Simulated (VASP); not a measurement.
A run of VASP 6.6.1 is set up as follows.

The input INCAR:

```
PREC     = Accurate       # precision mode
ENCUT    = 600            # plane-wave cutoff, eV
EDIFF    = 1E-6           # SCF threshold, eV
ISMEAR   = 0              # smearing method
SIGMA    = 0.1            # smearing width, eV
LREAL    = F              # projectors in reciprocal space
LASPH    = T              # aspherical terms in the spheres
NELM     = 80             # most SCF steps
ALGO     = Normal         # electronic algorithm
ISIF     = 3              # what is computed and relaxed
LWAVE    = F              # write WAVECAR
LCHARG   = F              # write CHGCAR
GGA      = PE             # functional
IVDW     = 12             # dispersion correction
IBRION   = 2              # ionic algorithm
NSW      = 90             # ionic steps
EDIFFG   = -0.025         # ionic threshold
```

KPOINTS

```
regular mesh
0
Gamma
  6 6 6
```

File POSCAR:

```
SbS4
1.0
    4.7542716765      0.0000000000      0.0000000000
    0.0000000000      4.7542716765      0.0000000000
    0.0000000000      0.0000000000      4.7542716765
Sb S
1 4
Direct
    0.0000000000      0.0000000000      0.0000000000
    0.2930009612      0.2930009612      0.2930009612
    0.2930009612      0.7069990388      0.7069990388
    0.7069990388      0.2930009612      0.7069990388
    0.7069990388      0.7069990388      0.2930009612
```

Potentials or basis: VASP PAW PBE potentials, release 64 (Sb, S).

Command:

```console
$ cat potpaw_PBE.64/Sb/POTCAR potpaw_PBE.64/S/POTCAR > POTCAR
$ mpirun -np 1 vasp_std > vasp.out
```

(1) What does it give for the dispersion energy per atom?

(2) Predict the band gap on the k mesh.

(3) Estimate the space group after relaxing (to 0.1 Å).

(4) What does it give for the relaxed cell?

## Answers

(1) -0.350 eV.

(2) zero (an odd number of electrons rules out a gap without spin polarisation).

(3) P-43m (No. 215).

(4) a = 4.754 Å, b = 4.754 Å, c = 4.754 Å, α = 90.00°, β = 90.00°, γ = 90.00°.

Caveat: the cell differs from its parent crystal (atoms taken out); spin-orbit coupling is left out, which moves the levels of the heavy elements; an odd number of electrons without spin polarisation forces a metal; a magnetic or distorted state may lie lower.

Cost: the PBE+D3(BJ) cell relaxation behind this (5 atoms in its input) took 1.9 min (wall time) on one MPI rank of Intel Xeon Platinum 8259CL (Skylake/Cascade Lake). The host was shared with other jobs, which can slow a run.
